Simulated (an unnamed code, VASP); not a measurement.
# Si5Se: VASP beside the unnamed code

```
Si Se
1.0
     5.31848    0.00000    0.00000
    -2.65924    4.60594    0.00000
     0.00000    0.00000    4.24767
Si Se
5 1
Direct
  0.00000 0.50000 0.50000
  0.33333 0.66667 0.00000
  0.66667 0.33333 0.00000
  0.50000 0.00000 0.50000
  0.50000 0.50000 0.50000
  0.00000 0.00000 0.00000
```

Change from the starting cell: species swapped into the DyZn5 type (P6/mmm, No. 191).

Alike in both runs: task relaxation of cell and atoms; functional PBE; k mesh 12 × 12 × 10; occupations gaussian, width 0.1 eV; no spin polarisation.

```csv
,VASP,unnamed code
version,VASP 6.6.1,unnamed code
potentials or method,"VASP PAW PBE potentials, release 64 (Si, Se)","scalar-relativistic, plane waves, PAW"
plane-wave cutoff (eV),600,420
valence electrons in the cell,26,36
```

```csv
,VASP,unnamed code,unnamed code less VASP
"gap on the k mesh at the Fermi level, each at its own relaxed structure (eV)",none,none,-
relaxed volume (Å³/atom),16.74,16.75,+0.010
relaxed length of the cell vector where the two differ most in proportion (Å),4.555,4.558,+0.0025
```

A gap of «none» marks a metal or a gap that the smearing closes. VASP's potentials hold 26 valence electrons a cell and the unnamed code's 36, so a difference there can come from the potentials and not from the codes.

Run times:

|  | VASP | unnamed code |
| --- | --- | --- |
| wall time | not given | 219 s |
| run on | 1 core | 1 thread |
| processor | Intel Xeon 8259CL | Arm Neoverse V2 |
| launch command | `mpirun -np 1 vasp_std > vasp.out` | `dft run input.yaml --threads 1 --pin off --max-ram 2560MiB --backend cpu --events-out ev --progress --plain --runs-dir out` |

Each time is that of a single run on a shared host, so it is rough. The unnamed code's time covers its whole relaxation, of 11 steps. The unnamed code was a development build. These times show the scale of the cost.
